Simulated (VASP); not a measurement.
# Cr: single point with PBEsol

Crystal: Cr.

```
Cr
1.0
    -1.44195    1.44195    1.44195
     1.44195   -1.44195    1.44195
     1.44195    1.44195   -1.44195
Cr
1
Direct
  0.00000 0.00000 0.00000
```

```
Program                : VASP 6.6.1
Task                   : single point
Functional             : PBEsol
Potentials or basis    : VASP PAW PBE potentials, release 64 (Cr_pv)
Cutoff                 : 500 eV
k mesh                 : 13 × 13 × 13
Occupations            : fermi-dirac, width 0.1 eV
Spin                   : collinear spin, ferromagnetic start
Starting moments       : [3.0] μB
Dipole correction      : no
Further INCAR settings : ALGO = Normal; EDIFF = 1e-06; NBANDS = 16
```

```yaml
Pressure: -18.3 GPa
Band_gap_on_the_k_mesh: zero (filled and empty bands overlap)
Net_moment: 0.00 μB per cell
Valence_electrons_inside_the_program's_atomic_spheres: Cr 10.97
```

Levels at points of the mesh, in eV from the Fermi level:
Spin up:
| k point | band 2 | band 3 | band 4 | band 5 | band 6 | band 7 | band 8 | band 9 | band 10 | band 11 |
| --- | --- | --- | --- | --- | --- | --- | --- | --- | --- | --- |
| (0.00, 0.00, 0.00) | -42.63 | -42.63 | -7.73 | -0.86 | -0.86 | -0.86 | 1.07 | 1.07 | 7.07 | 22.01 |
Spin down:
```csv
k point,band 2,band 3,band 4,band 5,band 6,band 7,band 8,band 9,band 10,band 11
"(0.00, 0.00, 0.00)",-42.63,-42.63,-7.73,-0.86,-0.86,-0.86,1.07,1.07,7.07,22.01
```

Wall time 22 s on 1 thread of Intel Xeon 8481C, with other jobs on the host, peak memory 0.14 GiB.

Caveat: the cell stands under tension; the moments typed at the start vanished in this run; the PAW data sets were made with another functional, which shifts forces and pressure a little.
